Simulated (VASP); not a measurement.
Here is a VASP 6.6.1 calculation.

The input INCAR:

```
PREC = Accurate
ENCUT = 520
EDIFF = 1E-6
ISMEAR = 0
SIGMA = 0.1
LREAL = F
LASPH = T
NELM = 100
ALGO = Normal
ISIF = 2
LWAVE = F
LCHARG = F
GGA = PS
NBANDS = 16
```

Contents of KPOINTS:

```
regular mesh
0
Gamma
  18 18 18
```

Contents of POSCAR:

```
VN
1.0
    0.0000000000      2.0364207725      2.0364207725
    2.0364207725      0.0000000000      2.0364207725
    2.0364207725      2.0364207725      0.0000000000
V N
1 1
Direct
    0.0000000000      0.0000000000      0.0000000000
    0.5000000000      0.5000000000      0.5000000000
```

Potentials or basis: VASP PAW PBE potentials, release 64 (V_sv, N).

Command:

```bash
$ cat potpaw_PBE.64/V_sv/POTCAR potpaw_PBE.64/N/POTCAR > POTCAR
$ mpirun -np 1 vasp_std > vasp.out
```

Task: Estimate the pressure.

Result: 0.7 GPa.

Task: Estimate the band gap on the k mesh.

Result: Zero (band 9 reaches 13.03 eV, above the bottom of band 10 at 10.75 eV).

Caveat: the PAW data sets were made with another functional, which shifts forces and pressure a little; the run has no spin polarisation. With open d or f shells a metallic result of PBEsol can be an artefact of self-interaction; +U or a hybrid may open a gap.

Cost: the PBEsol single point behind this (2 atoms in its input) took 17 s (wall time) on one MPI rank of Intel Xeon 6975P-C (Granite Rapids). The host was shared with other jobs.
